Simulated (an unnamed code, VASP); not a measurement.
**CaO in VASP and in the unnamed code**

```
CELL_PARAMETERS angstrom
0.00000 2.38133 2.38133
2.38133 0.00000 2.38133
2.38133 2.38133 0.00000
ATOMIC_POSITIONS crystal
Ca 0.50000 0.50000 0.50000
O 0.00000 0.00000 0.00000
```

Alike in both runs: task single point; functional r2SCAN; k mesh 8 × 8 × 8; occupations gaussian, width 0.05 eV; no spin polarisation.

|  | VASP | unnamed code |
| --- | --- | --- |
| version | VASP 6.6.1 | unnamed code |
| potentials or method | VASP PAW PBE potentials, release 64 (Ca_sv, O_h) | scalar-relativistic, plane waves, PAW |
| plane-wave cutoff (eV) | 1480 | 500 |
| valence electrons in the cell | 16 | 16 |

The unnamed code gave:

| Quantity | Value |
| --- | --- |
| gap on the k mesh at the Fermi level (eV) | 4.19 |
| least direct gap on the mesh (eV) | 4.56 |
| pressure (GPa) | 2.5 |

Q: What did VASP give for the same quantities?

A: gap on the k mesh at the Fermi level (eV): 4.19; least direct gap on the mesh (eV): 4.55; pressure (GPa): 3.5.

VASP's potentials were made for PBE, not for r2SCAN. With one functional, cell and mesh, what is left measures potentials, basis and numerics.

Run times:

- unnamed code: 2 s of wall time on 2 threads of an Arm Neoverse V1, started by `dft run input.yaml --threads 2 --pin off --max-ram 2662MiB --backend cpu --events-out ev --progress --plain --runs-dir out`.

Each time is that of a single run on a shared host, so it is rough. A time includes anything else that the run computed. The unnamed code was a development build.
